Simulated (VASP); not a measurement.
# LiC4 (Cmmm) in VASP: notebook

Runs on LiC4. Level: PBE. Tasks: single point.

Everything below comes from runs of VASP 6.6.1. Logs are shortened: lines on timing, memory, paths and dates and some standing lists are left out, and cuts for length are marked.

## Step 1: The cell of the first run

Symmetry: Cmmm, No. 65, orthorhombic system. Conventional cell: a = 5.997 Å, b = 6.288 Å, c = 2.374 Å, α = 90.00°, β = 90.00°, γ = 90.00°. Within 3.1 Å of Li (site symmetry mmm) lie 10 C at 2.32 to 3.10 Å and 2 Li at 2.37 Å. C (site symmetry m2m) has 5 C at 1.56 to 1.74 Å within 2.1 Å. C (site symmetry 2mm) has 7 C at 1.74 to 2.37 Å and 2 Li at 2.32 Å within 2.4 Å.

## Step 2: Single point, PBE, collinear spin (atoms taken out)

The input, INCAR:

```
SYSTEM = LiC4
PREC = Accurate ; ENCUT = 750
EDIFF = 1E-6 ; ISMEAR = 0
SIGMA = 0.1 ; LREAL = .FALSE.
LASPH = .TRUE. ; NELM = 200
ALGO = Normal ; ISIF = 2
LWAVE = .FALSE. ; LCHARG = .FALSE.
ISPIN = 2 ; MAGMOM = 0 1 1 1 1
LORBIT = 11 ; GGA = PE
NBANDS = 22 ; GGA_COMPAT = .FALSE.
```

The input, KPOINTS:

```
regular mesh
0
G
  4 4 8
  0 0 0
```

The input, POSCAR:

```
LiC4
1.0
    2.9984768755     -3.1440780155      0.0000000000
    2.9984768755      3.1440780155      0.0000000000
    0.0000000000      0.0000000000      2.3741441037
Li C
1 4
Direct
    0.0000000000      0.0000000000      0.0000000000
    0.6239896810      0.3760103190      0.0000000000
    0.3760103190      0.6239896810      0.0000000000
    0.6674876289      0.6674876289      0.5000000000
    0.3325123711      0.3325123711      0.5000000000
```

Potentials or basis: VASP PAW PBE potentials, release 64 (Li_sv, C).

On the command line:

```
$ cat potpaw_PBE.64/Li_sv/POTCAR potpaw_PBE.64/C/POTCAR > POTCAR
$ mpirun -np 1 vasp_std > vasp.out
```

OUTCAR:

```text
SYSTEM = LiC4
   PREC = Accurate
   ENCUT = 750
   EDIFF = 1E-6
   ISMEAR = 0
   LREAL = .FALSE.
   LASPH = .TRUE.
   NELM = 200
   ISIF = 2
   ISPIN = 2
   LORBIT = 11
   GGA = PE

 ion  position               nearest neighbor table
   1  0.000  0.000  0.000-   4 2.32   5 2.32   4 2.32   5 2.32
   2  0.624  0.376  0.000-   3 1.56   4 1.74   5 1.74   4 1.74   5 1.74
   3  0.376  0.624  0.000-   2 1.56   4 1.74   5 1.74   4 1.74   5 1.74
   4  0.667  0.667  0.500-   2 1.74   3 1.74   2 1.74   3 1.74   5 2.01   1 2.32   1 2.32
   5  0.333  0.333  0.500-   2 1.74   3 1.74   2 1.74   3 1.74   4 2.01   1 2.32   1 2.32

  LATTYP: Found a base centered orthorhombic cell.
 ALAT       =     5.9969537510
 B/A-ratio  =     1.0485583668
 C/A-ratio  =     0.3958916814

  Lattice vectors:

 A1 = (   2.9984768755,  -3.1440780155,   0.0000000000)
 A2 = (   2.9984768755,   3.1440780155,   0.0000000000)
 A3 = (   0.0000000000,   0.0000000000,   2.3741441037)

Analysis of symmetry for initial positions (statically):
=====================================================================
 Subroutine PRICEL returns:
 Original cell was already a primitive cell.

 Routine SETGRP: Setting up the symmetry group for a
 base centered orthorhombic supercell.

 Subroutine GETGRP returns: Found  8 space group operations
 (whereof  8 operations were pure point group operations)
 out of a pool of  8 trial point group operations.

The static configuration has the point symmetry D_2h.

Analysis of symmetry for dynamics (positions and initial velocities):
=====================================================================
 Subroutine PRICEL returns:
 Original cell was already a primitive cell.

 Routine SETGRP: Setting up the symmetry group for a
 base centered orthorhombic supercell.

 Subroutine GETGRP returns: Found  8 space group operations
 (whereof  8 operations were pure point group operations)
 out of a pool of  8 trial point group operations.

The dynamic configuration has the point symmetry D_2h.

Analysis of structural, dynamic, and magnetic symmetry:
=====================================================================
 Subroutine PRICEL returns:
 Original cell was already a primitive cell.

 Routine SETGRP: Setting up the symmetry group for a
 base centered orthorhombic supercell.

 Subroutine GETGRP returns: Found  8 space group operations
 (whereof  8 operations were pure point group operations)
 out of a pool of  8 trial point group operations.

The overall configuration has the point symmetry D_2h.

 Subroutine INISYM returns: Found  8 space group operations
 (whereof  8 operations are pure point group operations),
 and found     1 'primitive' translations

----------------------------------------------------------------------------------------

                                     Primitive cell

  volume of cell :      44.7642

  direct lattice vectors                    reciprocal lattice vectors
     2.998476876 -3.144078015  0.000000000     0.166751328 -0.159029133  0.000000000
     2.998476876  3.144078015  0.000000000     0.166751328  0.159029133  0.000000000
     0.000000000  0.000000000  2.374144104     0.000000000  0.000000000  0.421204424

  length of vectors
     4.344662259  4.344662259  2.374144104     0.230426280  0.230426280  0.421204424

  position of ions in fractional coordinates (direct lattice)
     0.000000000  0.000000000  0.000000000
     0.623989681  0.376010319  0.000000000
     0.376010319  0.623989681  0.000000000
     0.667487629  0.667487629  0.500000000
     0.332512371  0.332512371  0.500000000

  ion indices of the primitive-cell ions
   primitive index   ion index
                 1           1
                 2           2
                 3           3
                 4           4
                 5           5

----------------------------------------------------------------------------------------

 KPOINTS: regular mesh

Automatic generation of k-mesh.
 Grid dimensions read from file:
 generate k-points for:    4    4    8

 Generating k-lattice:

  Cartesian coordinates                     Fractional coordinates (reciprocal lattice)
     0.041687832 -0.039757283  0.000000000     0.250000000  0.000000000  0.000000000
     0.041687832  0.039757283  0.000000000     0.000000000  0.250000000  0.000000000
     0.000000000  0.000000000  0.052650553     0.000000000  0.000000000  0.125000000

  Length of vectors
     0.057606570  0.057606570  0.052650553

  Shift w.r.t. Gamma in fractional coordinates (k-lattice)
     0.000000000  0.000000000  0.000000000

 Subroutine IBZKPT returns following result:
 ===========================================

 Found     35 irreducible k-points:

 Following reciprocal coordinates:
            Coordinates               Weight
  0.000000  0.000000  0.000000      1.000000
  0.250000  0.000000  0.000000      4.000000
  0.500000  0.000000  0.000000      2.000000
  0.250000  0.250000  0.000000      2.000000
  0.500000  0.250000  0.000000      4.000000
 -0.250000  0.250000  0.000000      2.000000
[... 16 lines left out ...]
  0.250000  0.000000  0.375000      8.000000
  0.500000  0.000000  0.375000      4.000000
 [... further k-points ...]
   k-points           NKPTS =     35   k-points in BZ     NKDIM =     35   number of bands    NBANDS=     22
   number of dos      NEDOS =    301   number of ions     NIONS =      5
   total plane-waves  NPLWV =  38400
   dimension x,y,z NGX =    40 NGY =   40 NGZ =   24
   dimension x,y,z NGXF=    80 NGYF=   80 NGZF=   48
   ions per type =               1   4
   NGX,Y,Z   is equivalent  to a cutoff of  15.31, 15.31, 16.81 a.u.
   NGXF,Y,Z  is equivalent  to a cutoff of  30.61, 30.61, 33.61 a.u.
 SYSTEM =  LiC4
   PREC   = accura    normal or accurate (medium, high low for compatibility)
   ISTART =      0    job   : 0-new  1-cont  2-samecut
   ICHARG =      2    charge: 1-file 2-atom 10-const
   ISPIN  =      2    spin polarized calculation?
   LNONCOLLINEAR =      F non collinear calculations
   LSORBIT =      F    spin-orbit coupling
   LASPH  =      T    aspherical Exc in radial PAW
   ENCUT  =  750.0 eV  55.12 Ry    7.42 a.u.   9.70  9.70  5.30*2*pi/ulx,y,z
   NELM   =    200;   NELMIN=  2; NELMDL= -5     # of ELM steps
   EDIFF  = 0.1E-05   stopping-criterion for ELM
   LREAL  =      F    real-space projection
   EDIFFG = 0.1E-04   stopping-criterion for IOM
   NSW    =      0    number of steps for IOM
   IBRION =     -1    ionic relax: 0-MD 1-quasi-New 2-CG
   NFREE  =      0    steps in history (QN), initial steepest desc. (CG)
   ISIF   =      2    stress and relaxation
   ISYM   =      2    0-nonsym 1-usesym 2-fastsym
   POTIM  = 0.5000    time-step for ionic-motion
   TEBEG  =    0.0;   TEEND  =   0.0 temperature during run
   PSTRESS=    0.0 pullay stress
   NELECT =      19.0000    total number of electrons
   NUPDOWN=      -1.0000    fix difference up-down
   EMIN   =  10.00;   EMAX   =-10.00  energy-range for DOS
   EFERMI =   0.00;   METHOD = LEGACY
   ISMEAR =     0;   SIGMA  =   0.10  broadening in eV -4-tet -1-fermi 0-gaus
   EFERMI_NEDOS =   21; number of points for ismear=-14 and -15
   IALGO  =     38    algorithm
   IMIX   =      4    mixing-type and parameters
     AMIX     =   0.40;   BMIX     =  1.00
     AMIX_MAG =   1.60;   BMIX_MAG =  1.00
  volume/ion in A,a.u.               =       8.95        60.42
  Fermi-wavevector in a.u.,A,eV,Ry     =   1.230313  2.324955 20.594737  1.513670
  Thomas-Fermi vector in A             =   2.365167
   LORBIT       =     11    0 simple, 1 ext, 2 COOP (PROOUT), +10 PAW based schemes
   GGA     = PE    functional components
   LHFCALC =     F    Hartree Fock is set to
   AEXX    =    0.0000 exact exchange contribution
   IVDW    =     0    specifies the selected vdW correction
   LEPSILON=     F    determine dielectric tensor
   LRPA    =     F    only Hartree local field effects (RPA)
 spin polarized calculation
 Gauss-broadening in eV      SIGMA  =   0.10
  energy-cutoff  :      750.00
  volume of cell :       44.76
 maximum number of plane-waves:      2108
 NGX is ok and might be reduce to    40

 number of electron      19.0000003 magnetization      -0.0000111

 number of electron      19.0000003 magnetization       0.0000031

 Free energy of the ion-electron system (eV)
  ---------------------------------------------------
  ext. energy  EPLUGINS =         0.00000000
  ---------------------------------------------------
  free energy    TOTEN  =       -27.89270392 eV

  energy without entropy =      -27.89256497  energy(sigma->0) =      -27.89263444

 E-fermi :   4.0958     XC(G=0): -10.4372

 val. band max:        3.9088411694   @ k =  -0.2500   0.2500   0.2500
 cond. band min:       4.2368541680   @ k =   0.0000   0.0000   0.5000
 fundamental gap:      0.3280129986
 Fermi energy:         4.0957987614

 spin component 1

 k-point     1 :       0.0000    0.0000    0.0000
  band No.  band energies     occupation
      1     -41.1735      1.00000
      2     -17.2488      1.00000
      3      -8.1200      1.00000
      4      -5.7523      1.00000
      5      -2.6909      1.00000
      6      -0.9896      1.00000
[... 13 lines left out ...]
     20      16.9958      0.00000
     21      17.6671      0.00000

 k-point     2 :       0.2500    0.0000    0.0000
  band No.  band energies     occupation
      1     -41.1735      1.00000
      2     -17.2212      1.00000
      3      -8.3016      1.00000
      4      -6.0003      1.00000
      5      -2.2554      1.00000
      6      -0.4412      1.00000
[... 13 lines left out ...]
     20      17.2621      0.00000
     21      17.8874      0.00000
[... 487 lines left out ...]
      5      -3.2892      1.00000
      6      -0.6546      1.00000
[... 13 lines left out ...]
     20      17.8203      0.00000
     21      18.4027      0.00000

 k-point    24 :       0.5000    0.0000    0.3750
  band No.  band energies     occupation
      1     -41.1066      1.00000
      2     -14.2253      1.00000
      3      -8.8522      1.00000
      4      -5.7310      1.00000
      5      -3.4125      1.00000
      6      -0.8026      1.00000
[... 13 lines left out ...]
     20      17.6028      0.00000
     21      17.6544      0.00000

 [... further k-points ...]

 spin component 2

 k-point     1 :       0.0000    0.0000    0.0000
  band No.  band energies     occupation
      1     -41.1735      1.00000
      2     -17.2488      1.00000
      3      -8.1200      1.00000
      4      -5.7523      1.00000
      5      -2.6909      1.00000
      6      -0.9896      1.00000
[... 13 lines left out ...]
     20      16.9958      0.00000
     21      17.6671      0.00000

 k-point     2 :       0.2500    0.0000    0.0000
  band No.  band energies     occupation
      1     -41.1735      1.00000
      2     -17.2212      1.00000
      3      -8.3016      1.00000
      4      -6.0002      1.00000
      5      -2.2554      1.00000
      6      -0.4412      1.00000
[... 13 lines left out ...]
     20      17.2621      0.00000
     21      17.8875      0.00000
[... 487 lines left out ...]
      5      -3.2892      1.00000
      6      -0.6546      1.00000
[... 13 lines left out ...]
     20      17.8203      0.00000
     21      18.4027      0.00000

 k-point    24 :       0.5000    0.0000    0.3750
  band No.  band energies     occupation
      1     -41.1066      1.00000
      2     -14.2253      1.00000
      3      -8.8522      1.00000
      4      -5.7310      1.00000
      5      -3.4125      1.00000
      6      -0.8026      1.00000
[... 13 lines left out ...]
     20      17.6028      0.00000
     21      17.6544      0.00000

 [... further k-points ...]

 [bands above 21 left out]

------------------------ aborting loop because EDIFF is reached ----------------------------------------

  FORCE on cell =-STRESS in cart. coord.  units (eV):
  Direction    XX          YY          ZZ          XY          YZ          ZX
  --------------------------------------------------------------------------------------
  -------------------------------------------------------------------------------------
  Total       -1.1080409      0.4720226      1.2233840     -0.0000000      0.0000000      0.0000000
  in kB      -39.6584079     16.8943826     43.7867090     -0.0000000      0.0000000      0.0000000
  external PRESSURE =       7.0075613 kB  Pullay stress =       0.0000000 kB

 VOLUME and BASIS-vectors are now :
 -----------------------------------------------------------------------------
  energy-cutoff  :      750.00
  volume of cell :       44.76
      direct lattice vectors                 reciprocal lattice vectors
     2.998476876 -3.144078015  0.000000000     0.166751328 -0.159029133  0.000000000
     2.998476876  3.144078015  0.000000000     0.166751328  0.159029133  0.000000000
     0.000000000  0.000000000  2.374144104     0.000000000  0.000000000  0.421204424

 POSITION                                       TOTAL-FORCE (eV/Angst)
 -----------------------------------------------------------------------------------
      0.00000      0.00000      0.00000         0.000000     -0.000000      0.000000
      2.99848     -0.77967      0.00000         0.000000     -0.509162      0.000000
      2.99848      0.77967      0.00000         0.000000      0.509162      0.000000
      4.00289      0.00000      1.18707        -0.654741     -0.000000     -0.000000
      1.99406      0.00000      1.18707         0.654741     -0.000000      0.000000
 -----------------------------------------------------------------------------------
    total drift:                                0.000000      0.000000     -0.000000

  FREE ENERGIE OF THE ION-ELECTRON SYSTEM (eV)
  ---------------------------------------------------
  free  energy   TOTEN  =       -27.8927039150 eV

  energy  without entropy=      -27.8925649651  energy(sigma->0) =      -27.89263444

 total charge

# of ion       s       p       d       tot
------------------------------------------
    1        2.023   0.050   0.000   2.073
    2        0.916   1.432   0.000   2.348
    3        0.916   1.432   0.000   2.348
    4        0.960   1.274   0.000   2.234
    5        0.960   1.274   0.000   2.234
--------------------------------------------------
tot          5.775   5.461   0.000  11.236

 magnetization (x)

# of ion       s       p       d       tot
------------------------------------------
    1       -0.000   0.000   0.000   0.000
    2        0.000  -0.000   0.000   0.000
    3        0.000  -0.000   0.000   0.000
    4        0.000  -0.000   0.000  -0.000
    5        0.000  -0.000   0.000  -0.000
--------------------------------------------------
tot          0.000  -0.000   0.000   0.000
```

It took 4 min on 1 thread of Intel Xeon 8259CL, shared host; peak memory 0.26 GiB.

What came out:

| Quantity | Value |
| --- | --- |
| Free energy | -27.8927 eV |
| Pressure | 0.7 GPa |
| Largest force | 0.655 eV/Å |
| Net moment | 0.00 μB per cell |
| Valence electrons inside the program's atomic spheres | Li 2.07; C 2.35, 2.23 (each value once) |

Forces on the atoms (eV/Å):
```
Li   0.000  0.000  0.000
C    0.000 -0.509  0.000
C    0.000  0.509  0.000
C   -0.655  0.000  0.000
C    0.655  0.000  0.000
```

Stress tensor (GPa, compression positive):
```
-3.97  0.00  0.00
 0.00  1.69  0.00
 0.00  0.00  4.38
```

Caveat: the k points lie up to 0.36 Å⁻¹ apart; the cell differs from its parent crystal (atoms taken out).

## Step 3: Single point, PBE (atoms taken out)

The input, INCAR:

```
PREC = Accurate ; ENCUT = 750
EDIFF = 1E-6 ; ISMEAR = 0
SIGMA = 0.1 ; LREAL = F
LASPH = T ; NELM = 120
ALGO = Normal ; ISIF = 2
LWAVE = F ; LCHARG = F
GGA = PE ; NBANDS = 18
GGA_COMPAT = F
```

The input, KPOINTS:

```
Automatic mesh
0
Gamma
  10 10 16
```

The input, POSCAR:

```
LiC4
1.0
    2.9899472652     -3.1419986465      0.0000000000
    2.9899472652      3.1419986465      0.0000000000
    0.0000000000      0.0000000000      2.3791806887
Li C
1 4
Direct
    0.0000000000      0.0000000000      0.0000000000
    0.6257054087      0.3742945913      0.0000000000
    0.3742945913      0.6257054087      0.0000000000
    0.6653385634      0.6653385634      0.5000000000
    0.3346614366      0.3346614366      0.5000000000
```

Potentials or basis: VASP PAW PBE potentials, release 64 (Li_sv, C).

On the command line:

```
$ cat potpaw_PBE.64/Li_sv/POTCAR potpaw_PBE.64/C/POTCAR > POTCAR
$ mpirun -np 1 vasp_std > vasp.out
```

Wall time 9.2 min (1 thread of Intel Xeon 8259CL, shared host); peak memory 0.4 GiB.

It converged, with:

```
Free energy            : -27.8756 eV
Pressure               : 0.0 GPa
Largest force          : 0.062 eV/Å
Band gap on the k mesh : zero (an odd number of electrons rules out a gap without spin polarisation)
```

Forces in eV/Å, atoms in the order of the input:
```
Li   0.000  0.000  0.000
C    0.000 -0.062  0.000
C    0.000  0.062  0.000
C    0.040  0.000  0.000
C   -0.040  0.000  0.000
```

Stress tensor (GPa, compression positive):
```
-0.01  0.00  0.00
 0.00  0.07  0.00
 0.00  0.00  0.06
```

Levels at points of the mesh, in eV from the Fermi level:
| k point | band 5 | band 6 | band 7 | band 8 | band 9 | band 10 | band 11 | band 12 | band 13 | band 14 |
| --- | --- | --- | --- | --- | --- | --- | --- | --- | --- | --- |
| (0.00, 0.00, 0.00) | -7.22 | -5.59 | -4.30 | -3.04 | -1.42 | 0.55 | 2.96 | 2.98 | 4.46 | 8.04 |
| (0.50, 0.00, 0.00) | -6.56 | -4.65 | -4.27 | -3.73 | -1.73 | 2.44 | 2.91 | 3.07 | 4.41 | 6.14 |
| (0.50, 0.50, 0.00) | -5.81 | -4.24 | -3.98 | -3.76 | -1.01 | 2.43 | 2.88 | 3.24 | 4.35 | 5.28 |
| (0.00, 0.00, 0.50) | -6.80 | -6.32 | -5.27 | -3.42 | -2.42 | -0.29 | 0.51 | 2.90 | 3.27 | 5.37 |
| (0.50, 0.00, 0.50) | -7.44 | -6.43 | -5.55 | -2.60 | -2.16 | 0.37 | 1.18 | 1.49 | 2.77 | 6.76 |
| (0.50, 0.50, 0.50) | -7.33 | -6.95 | -6.00 | -3.16 | -1.58 | 1.15 | 1.96 | 2.86 | 3.03 | 5.99 |

Caveat: the cell differs from its parent crystal (atoms taken out); an odd number of electrons without spin polarisation forces a metal; a magnetic or distorted state may lie lower.

The gap in the log of VASP goes by the Fermi energy; the results here count the filled bands.